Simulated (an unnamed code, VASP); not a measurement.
## BN in VASP and in the unnamed code

```
B N
1.0
     2.30596    0.00000    0.00000
    -1.15298    2.15498    0.00000
     0.00000    0.00000    7.20975
B N
2 2
Direct
  0.33333 0.66667 0.25000
  0.66667 0.33333 0.75000
  0.33333 0.66667 0.75000
  0.66667 0.33333 0.25000
```

Change from the starting cell: normal strain along x -0.0733, normal strain along z +0.1100.

Alike in both runs: task relaxation of the atoms; functional LDA; k mesh 12 × 12 × 4; occupations gaussian, width 0.05 eV; no spin polarisation.

|  | VASP | unnamed code |
| --- | --- | --- |
| version | VASP 6.6.1 | unnamed code |
| potentials or method | VASP PAW LDA potentials, release 64 (B, N), cutoff 520 eV | scalar-relativistic, plane waves, PAW |
| valence electrons in the cell | 16 | 16 |

|  | VASP | unnamed code | unnamed code less VASP |
| --- | --- | --- | --- |
| gap on the k mesh at the Fermi level, each at its own relaxed structure (eV) | 3.85 | 4.01 | +0.155 |

LDA's correlation is that of Perdew and Zunger in VASP and of Perdew and Wang (1992) in the unnamed code. The unnamed code's warnings: stress scf threshold loose.

Cost of the runs:

|  | VASP | unnamed code |
| --- | --- | --- |
| wall time | not given | 10 s |
| run on | 1 core | 1 thread |
| processor | AMD EPYC 9R45 (Zen 5) | Intel Xeon 6975P-C (Granite Rapids) |
| launch command | `mpirun -np 1 vasp_std > vasp.out` | `dft run input.yaml --threads 1 --pin off --max-ram 2048MiB --backend cpu --events-out ev --progress --plain --runs-dir out` |

Each run was timed once on a host shared with other jobs, which can slow it. The unnamed code's time covers its whole relaxation, of 5 steps. The unnamed code was a development build. These times show the scale of the cost.
